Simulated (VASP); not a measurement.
# W2N3 (P3m1) in VASP: single point with PBEsol

Aim: the single point of W2N3 with PBEsol.

Everything below comes from runs of VASP 6.6.1. Logs are shortened: lines on timing, memory, paths and dates and some standing lists are left out, and cuts for length are marked.

## Step 1: The cell of the first run

The structure is trigonal, space group P3m1 (No. 156). Conventional cell: a = 2.885 Å, b = 2.885 Å, c = 16.394 Å, α = 90.00°, β = 90.00°, γ = 120.00°. Within 2.7 Å of W (site symmetry 3m) lie 6 N at 2.00 to 2.21 Å. Within 2.7 Å of W (site symmetry 3m) lie 6 N at 2.00 to 2.21 Å. Within 2.7 Å of W (site symmetry 3m) lie 6 N at 2.00 to 2.57 Å. W (site symmetry 3m) has 6 N at 2.00 to 2.21 Å within 2.7 Å. Within 2.7 Å of N (site symmetry 3m) lie 3 W at 2.00 Å and 1 N at 2.56 Å. N (site symmetry 3m) has 3 W at 2.00 Å and 1 N at 2.56 Å within 2.7 Å. Within 2.7 Å of N (site symmetry 3m) lie 3 W at 2.00 Å and 1 N at 2.56 Å. Within 2.7 Å of N (site symmetry 3m) lie 3 W at 2.00 Å.

## Step 2: Single point, PBEsol (the distance across one plane changed)

Contents of INCAR:

```
ALGO = Normal
EDIFF = 1E-6
ENCUT = 520
GGA = PS
ISIF = 2
ISMEAR = 0
LASPH = True
LCHARG = True
LELF = True
LREAL = False
LVHAR = True
LWAVE = False
NBANDS = 54
NELM = 60
PREC = Accurate
SIGMA = 0.15
```

Contents of KPOINTS:

```
k-points
0
Gamma
  15 15 3
```

Contents of POSCAR:

```
W2N3
1.0
   -1.4423307378     -2.4981901192      0.0000000000
    1.4423307378     -2.4981901192      0.0000000000
    0.0000000000      0.0000000000     16.3943955927
W N
4 6
Direct
    0.3333333333      0.3333333333      0.4405026823
    0.6666666667      0.6666666667      0.1327637160
    0.6666666667      0.6666666667      0.9252535688
    0.3333333333      0.3333333333      0.6175146024
    0.3333333333      0.3333333333      0.2005235281
    0.6666666667      0.6666666667      0.3727428702
    0.6666666667      0.6666666667      0.6852744146
    0.3333333333      0.3333333333      0.8574937566
    0.3333333333      0.3333333333      0.0442577559
    0.6666666667      0.6666666667      0.5290086424
```

Potentials or basis: VASP PAW PBE potentials, release 64 (W_sv, N).

Launch:

```console
cat potpaw_PBE.64/W_sv/POTCAR potpaw_PBE.64/N/POTCAR > POTCAR
mpirun -np 1 vasp_std > vasp.out
```

OUTCAR:

```text
EDIFF = 1E-6
   ENCUT = 520
   GGA = PS
   ISIF = 2
   ISMEAR = 0
   LASPH = True
   LREAL = False
   NELM = 60
   PREC = Accurate

 ion  position               nearest neighbor table
   1  0.333  0.333  0.441-   6 2.00   6 2.00   6 2.00  10 2.21  10 2.21  10 2.21   4 2.90
   2  0.667  0.667  0.133-   5 2.00   5 2.00   5 2.00   9 2.21   9 2.21   9 2.21   3 3.40
   3  0.667  0.667  0.925-   8 2.00   8 2.00   8 2.00   9 2.57   9 2.57   9 2.57   2 3.40
   4  0.333  0.333  0.618-   7 2.00   7 2.00   7 2.00  10 2.21  10 2.21  10 2.21   1 2.90
   5  0.333  0.333  0.201-   2 2.00   2 2.00   2 2.00
   6  0.667  0.667  0.373-   1 2.00   1 2.00   1 2.00
   7  0.667  0.667  0.685-   4 2.00   4 2.00   4 2.00
   8  0.333  0.333  0.857-   3 2.00   3 2.00   3 2.00
   9  0.333  0.333  0.044-   2 2.21   2 2.21   2 2.21   3 2.57   3 2.57   3 2.57
  10  0.667  0.667  0.529-   4 2.21   4 2.21   4 2.21   1 2.21   1 2.21   1 2.21

  LATTYP: Found a hexagonal cell.
 ALAT       =     2.8846614756
 C/A-ratio  =     5.6832996632

  Lattice vectors:

 A1 = (  -1.4423307378,   2.4981901192,   0.0000000000)
 A2 = (  -1.4423307378,  -2.4981901192,   0.0000000000)
 A3 = (   0.0000000000,   0.0000000000,  16.3943955927)

Analysis of symmetry for initial positions (statically):
=====================================================================
 Subroutine PRICEL returns:
 Original cell was already a primitive cell.

 Routine SETGRP: Setting up the symmetry group for a
 hexagonal supercell.

 Subroutine GETGRP returns: Found  6 space group operations
 (whereof  6 operations were pure point group operations)
 out of a pool of 24 trial point group operations.

The static configuration has the point symmetry C_3v.

Analysis of symmetry for dynamics (positions and initial velocities):
=====================================================================
 Subroutine PRICEL returns:
 Original cell was already a primitive cell.

 Routine SETGRP: Setting up the symmetry group for a
 hexagonal supercell.

 Subroutine GETGRP returns: Found  6 space group operations
 (whereof  6 operations were pure point group operations)
 out of a pool of 24 trial point group operations.

The dynamic configuration has the point symmetry C_3v.

 Subroutine INISYM returns: Found  6 space group operations
 (whereof  6 operations are pure point group operations),
 and found     1 'primitive' translations

----------------------------------------------------------------------------------------

                                     Primitive cell

  volume of cell :     118.1451

  direct lattice vectors                    reciprocal lattice vectors
    -1.442330738 -2.498190119  0.000000000    -0.346661128 -0.200144895  0.000000000
     1.442330738 -2.498190119  0.000000000     0.346661128 -0.200144895  0.000000000
     0.000000000  0.000000000 16.394395593     0.000000000  0.000000000  0.060996454

  length of vectors
     2.884661476  2.884661476 16.394395593     0.400289791  0.400289791  0.060996454

  position of ions in fractional coordinates (direct lattice)
     0.333333333  0.333333333  0.440502682
     0.666666667  0.666666667  0.132763716
     0.666666667  0.666666667  0.925253569
     0.333333333  0.333333333  0.617514602
     0.333333333  0.333333333  0.200523528
     0.666666667  0.666666667  0.372742870
     0.666666667  0.666666667  0.685274415
     0.333333333  0.333333333  0.857493757
     0.333333333  0.333333333  0.044257756
     0.666666667  0.666666667  0.529008642

  ion indices of the primitive-cell ions
   primitive index   ion index
                 1           1
                 2           2
                 3           3
                 4           4
                 5           5
                 6           6
                 7           7
                 8           8
                 9           9
                10          10

----------------------------------------------------------------------------------------

 KPOINTS: k-points

Automatic generation of k-mesh.
 Grid dimensions read from file:
 generate k-points for:   15   15    3

 Generating k-lattice:

  Cartesian coordinates                     Fractional coordinates (reciprocal lattice)
    -0.023110742 -0.013342993  0.000000000     0.066666667  0.000000000  0.000000000
     0.023110742 -0.013342993  0.000000000     0.000000000  0.066666667  0.000000000
     0.000000000  0.000000000  0.020332151     0.000000000  0.000000000  0.333333333

  Length of vectors
     0.026685986  0.026685986  0.020332151

  Shift w.r.t. Gamma in fractional coordinates (k-lattice)
     0.000000000  0.000000000  0.000000000

 Subroutine IBZKPT returns following result:
 ===========================================

 Found     73 irreducible k-points:

 Following reciprocal coordinates:
            Coordinates               Weight
  0.000000  0.000000  0.000000      1.000000
  0.066667  0.000000  0.000000      6.000000
  0.133333  0.000000  0.000000      6.000000
  0.200000  0.000000  0.000000      6.000000
  0.266667  0.000000  0.000000      6.000000
  0.333333  0.000000  0.000000      6.000000
[... 16 lines left out ...]
 -0.466667  0.200000  0.000000     12.000000
 -0.400000  0.200000  0.000000      6.000000
 [... further k-points ...]
   k-points           NKPTS =     73   k-points in BZ     NKDIM =     73   number of bands    NBANDS=     54
   number of dos      NEDOS =    301   number of ions     NIONS =     10
   total plane-waves  NPLWV =  72576
   dimension x,y,z NGX =    24 NGY =   24 NGZ =  126
   dimension x,y,z NGXF=    48 NGYF=   48 NGZF=  252
   ions per type =               4   6
   NGX,Y,Z   is equivalent  to a cutoff of  13.83, 13.83, 12.78 a.u.
   NGXF,Y,Z  is equivalent  to a cutoff of  27.66, 27.66, 25.55 a.u.
 SYSTEM =  unknown system
   PREC   = accura    normal or accurate (medium, high low for compatibility)
   ISTART =      0    job   : 0-new  1-cont  2-samecut
   ICHARG =      2    charge: 1-file 2-atom 10-const
   ISPIN  =      1    spin polarized calculation?
   LNONCOLLINEAR =      F non collinear calculations
   LSORBIT =      F    spin-orbit coupling
   LASPH  =      T    aspherical Exc in radial PAW
   ENCUT  =  520.0 eV  38.22 Ry    6.18 a.u.   5.36  5.36 30.48*2*pi/ulx,y,z
   NELM   =     60;   NELMIN=  2; NELMDL= -5     # of ELM steps
   EDIFF  = 0.1E-05   stopping-criterion for ELM
   LREAL  =      F    real-space projection
   EDIFFG = 0.1E-04   stopping-criterion for IOM
   NSW    =      0    number of steps for IOM
   IBRION =     -1    ionic relax: 0-MD 1-quasi-New 2-CG
   NFREE  =      0    steps in history (QN), initial steepest desc. (CG)
   ISIF   =      2    stress and relaxation
   ISYM   =      2    0-nonsym 1-usesym 2-fastsym
   POTIM  = 0.5000    time-step for ionic-motion
   TEBEG  =    0.0;   TEEND  =   0.0 temperature during run
   PSTRESS=    0.0 pullay stress
   NELECT =      86.0000    total number of electrons
   NUPDOWN=      -1.0000    fix difference up-down
   EMIN   =  10.00;   EMAX   =-10.00  energy-range for DOS
   EFERMI =   0.00;   METHOD = LEGACY
   ISMEAR =     0;   SIGMA  =   0.15  broadening in eV -4-tet -1-fermi 0-gaus
   EFERMI_NEDOS =   21; number of points for ismear=-14 and -15
   IALGO  =     38    algorithm
   IMIX   =      4    mixing-type and parameters
     AMIX     =   0.40;   BMIX     =  1.00
     AMIX_MAG =   1.60;   BMIX_MAG =  1.00
  volume/ion in A,a.u.               =      11.81        79.73
  Fermi-wavevector in a.u.,A,eV,Ry     =   1.472660  2.782923 29.507316  2.168727
  Thomas-Fermi vector in A             =   2.587647
   LORBIT       =      0    0 simple, 1 ext, 2 COOP (PROOUT), +10 PAW based schemes
   GGA     = PS    functional components
   LHFCALC =     F    Hartree Fock is set to
   AEXX    =    0.0000 exact exchange contribution
   IVDW    =     0    specifies the selected vdW correction
   LEPSILON=     F    determine dielectric tensor
   LRPA    =     F    only Hartree local field effects (RPA)
 non-spin polarized calculation
 Gauss-broadening in eV      SIGMA  =   0.15
  energy-cutoff  :      520.00
  volume of cell :      118.15
 maximum number of plane-waves:      3241
 NGX is ok and might be reduce to    24

 number of electron      85.9999990 magnetization

 Free energy of the ion-electron system (eV)
  ---------------------------------------------------
  ext. energy  EPLUGINS =         0.00000000
  ---------------------------------------------------
  free energy    TOTEN  =      -107.90554242 eV

  energy without entropy =     -107.85741110  energy(sigma->0) =     -107.88147676

 E-fermi :   7.3166     XC(G=0): -12.2120

 val. band max:        7.3091201937   @ k =   0.3333   0.0000   0.0000
 cond. band min:       7.3204722442   @ k =   0.2000   0.2667   0.3333
 fundamental gap:      0.0113520505
 Fermi energy:         7.3165794755

 k-point     1 :       0.0000    0.0000    0.0000
  band No.  band energies     occupation
      1     -67.7395      2.00000
      2     -67.5725      2.00000
      3     -67.5566      2.00000
      4     -67.2214      2.00000
      5     -32.1126      2.00000
      6     -32.0663      2.00000
[... 46 lines left out ...]
     53      10.6718      0.00000
     54      10.7932      0.00000

 k-point     2 :       0.0667    0.0000    0.0000
  band No.  band energies     occupation
      1     -67.7367      2.00000
      2     -67.5697      2.00000
      3     -67.5537      2.00000
      4     -67.2185      2.00000
      5     -32.1044      2.00000
      6     -32.0601      2.00000
[... 46 lines left out ...]
     53      11.0323      0.00000
     54      11.2365      0.00000
[... 1195 lines left out ...]
     53      12.4154      0.00000
     54      12.7096      0.00000

 k-point    24 :      -0.4000    0.2000    0.0000
  band No.  band energies     occupation
      1     -67.6703      2.00000
      2     -67.5005      2.00000
      3     -67.4854      2.00000
      4     -67.1500      2.00000
      5     -32.2886      2.00000
      6     -32.2587      2.00000
[... 46 lines left out ...]
     53      12.4342      0.00000
     54      12.7440      0.00000

 [... further k-points ...]
[... 5 lines left out ...]
  --------------------------------------------------------------------------------------
  -------------------------------------------------------------------------------------
  Total        0.7712764      0.7712764    -12.2757224      0.0000000      0.0000000      0.0000000
  in kB       10.4593547     10.4593547   -166.4722660      0.0000000      0.0000000      0.0000000
  external PRESSURE =     -48.5178522 kB  Pullay stress =       0.0000000 kB

 VOLUME and BASIS-vectors are now :
 -----------------------------------------------------------------------------
  energy-cutoff  :      520.00
  volume of cell :      118.15
      direct lattice vectors                 reciprocal lattice vectors
    -1.442330738 -2.498190119  0.000000000    -0.346661128 -0.200144895  0.000000000
     1.442330738 -2.498190119  0.000000000     0.346661128 -0.200144895  0.000000000
     0.000000000  0.000000000 16.394395593     0.000000000  0.000000000  0.060996454

 POSITION                                       TOTAL-FORCE (eV/Angst)
 -----------------------------------------------------------------------------------
      0.00000     -1.66546      7.22178        -0.000000     -0.000000      0.047866
      0.00000     -3.33092      2.17658        -0.000000      0.000000     -2.116629
      0.00000     -3.33092     15.16897        -0.000000      0.000000      2.445171
      0.00000     -1.66546     10.12378        -0.000000     -0.000000     -0.098777
      0.00000     -1.66546      3.28746         0.000000     -0.000000     -0.610446
      0.00000     -3.33092      6.11089         0.000000     -0.000000     -0.174717
      0.00000     -3.33092     11.23466         0.000000      0.000000      0.205746
      0.00000     -1.66546     14.05809         0.000000      0.000000      1.111930
      0.00000     -1.66546      0.72558         0.000000     -0.000000     -0.820218
      0.00000     -3.33092      8.67278        -0.000000      0.000000      0.010073
 -----------------------------------------------------------------------------------
    total drift:                                0.000000     -0.000000     -0.000207

  FREE ENERGIE OF THE ION-ELECTRON SYSTEM (eV)
  ---------------------------------------------------
  free  energy   TOTEN  =      -107.9055424243 eV

  energy  without entropy=     -107.8574111001  energy(sigma->0) =     -107.88147676
```

Run time: 11 min. Hardware: 1 thread of Intel Xeon 8481C, shared host; peak memory 0.48 GiB.

What came out:

```
Free energy            : -107.9055 eV
Pressure               : -4.9 GPa
Largest force          : 2.445 eV/Å
Band gap on the k mesh : zero (bands 43 and 44 overlap by 1.11 eV)
```

Forces on the atoms (eV/Å):
```
W    0.000  0.000  0.048
W    0.000  0.000 -2.117
W    0.000  0.000  2.445
W    0.000  0.000 -0.099
N    0.000  0.000 -0.610
N    0.000  0.000 -0.175
N    0.000  0.000  0.206
N    0.000  0.000  1.112
N    0.000  0.000 -0.820
N    0.000  0.000  0.010
```

Levels at points of the mesh, in eV from the Fermi level:
```csv
k point,band 42,band 43,band 44,band 45,band 46,band 47
"(0.00, 0.00, 0.00)",0.43,0.44,0.44,0.58,1.58,1.91
```

Caveat: the cell differs from its parent crystal (the distance across one plane changed); the stress differs along the axes, from -17 to 1 GPa; the PAW data sets were made with another functional, which shifts forces and pressure a little; spin-orbit coupling is left out, which moves the levels of the heavy elements.
